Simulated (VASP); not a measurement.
A run of VASP 6.6.1 is set up as follows.

INCAR

```
ALGO     = Normal         # electronic algorithm
EDIFF    = 1E-6           # SCF threshold, eV
ENCUT    = 520            # plane-wave cutoff, eV
GGA      = PE             # functional
GGA_COMPAT= False        
ISIF     = 2              # what is computed and relaxed
ISMEAR   = -1             # smearing method
ISPIN    = 2              # spin polarisation
LASPH    = True           # aspherical terms in the spheres
LCHARG   = False          # write CHGCAR
LORBIT   = 11             # projections on sites
LREAL    = Auto         
LWAVE    = False          # write WAVECAR
MAGMOM   = 0 0.01 0 0 0.01 0 0 0 0 0.03 0 0 0.01 0 0 0 0 0.02 0 0 0.02 0 0 0 0 0.01 0 0.01 0.04 0 0.02 0 0.23 # initial moments
NBANDS   = 92             # bands
NELECT   = 133.0        
NELM     = 200            # most SCF steps
NUPDOWN  = 1.0            # fixed moment
PREC     = Accurate       # precision mode
SIGMA    = 0.01           # smearing width, eV
```

File KPOINTS:

```
k-points
0
Gamma
  1 1 1
```

The input POSCAR:

```
Si16C17
1.0
    6.1879230256      0.0000000581      0.0000000000
   -3.0939615631      5.3588985078      0.0000000000
    0.0000000000      0.0000000000     10.1287833594
Si C
16 17
Direct
    0.3315774569      0.1595204648      0.9389079862
    0.1621777494      0.3272301976      0.4259641705
   -0.0020850898     -0.0086804160      0.6857680560
   -0.0029124426      0.0006368679      0.1828813590
    0.3295859312      0.6660675512      0.9437230963
    0.1672717043      0.8339804045      0.4329856419
    0.0008271849      0.4945801423      0.6877300165
   -0.0009775442      0.4981653593      0.1831828378
    0.8324345207      0.1620565035      0.9355117375
    0.6722383766      0.3258623177      0.4233674709
    0.4982980751     -0.0133174454      0.6841641029
    0.5024475992      0.0027590889      0.1825948341
    0.8394634116      0.6659268022      0.9415810835
    0.6655152350      0.8362039554      0.4363394712
    0.4971661493      0.4940605012      0.7249535736
    0.5025307852      0.5062572854      0.1912817609
    0.3309437471      0.1509173970      0.7549156288
    0.1578687664      0.3294986641      0.2411297255
    0.0060374006      0.0006657549      0.4974573275
   -0.0000503058     -0.0008254275     -0.0006606539
    0.3227905793      0.6637856962      0.7636487457
    0.1653314251      0.8344828525      0.2454930641
    0.0029527944      0.4989302638      0.4975773688
   -0.0021702789      0.4947868593      0.0013246951
    0.8325774895      0.1584342643      0.7481198004
    0.6702896969      0.3330437846      0.2394694485
    0.4989362824      0.0052510323      0.4958318501
    0.5002195778     -0.0004670057     -0.0001490456
    0.8457759462      0.6646409871      0.7593162031
    0.6714369022      0.8488790944      0.2426321686
    0.5035058884      0.4887824058      0.4392642588
    0.5004302107      0.4988757988      0.0012983321
    0.5250871770      0.5949644932      0.5677477698
```

Potentials or basis: VASP PAW PBE potentials, release 64 (Si, C).

Launch:

```console
$ cat potpaw_PBE.64/Si/POTCAR potpaw_PBE.64/C/POTCAR > POTCAR
$ mpirun -np 1 vasp_gam > vasp.out
```

(1) Estimate the largest force.

## Answers

(1) 2.519 eV/Å.

Caveat: the k points lie up to 1.17 Å⁻¹ apart, too coarse for converged energies, forces and pressures; the cell carries a net charge on a neutralising background, which shifts energy and pressure; the total moment is fixed, so each spin has its own Fermi level and the state may be an excited one.

Cost: the PBE single point behind this (33 atoms in its input) needed 2.8 min on one MPI rank of AMD EPYC (Zen 3). The host was shared with other jobs, which can slow a run.
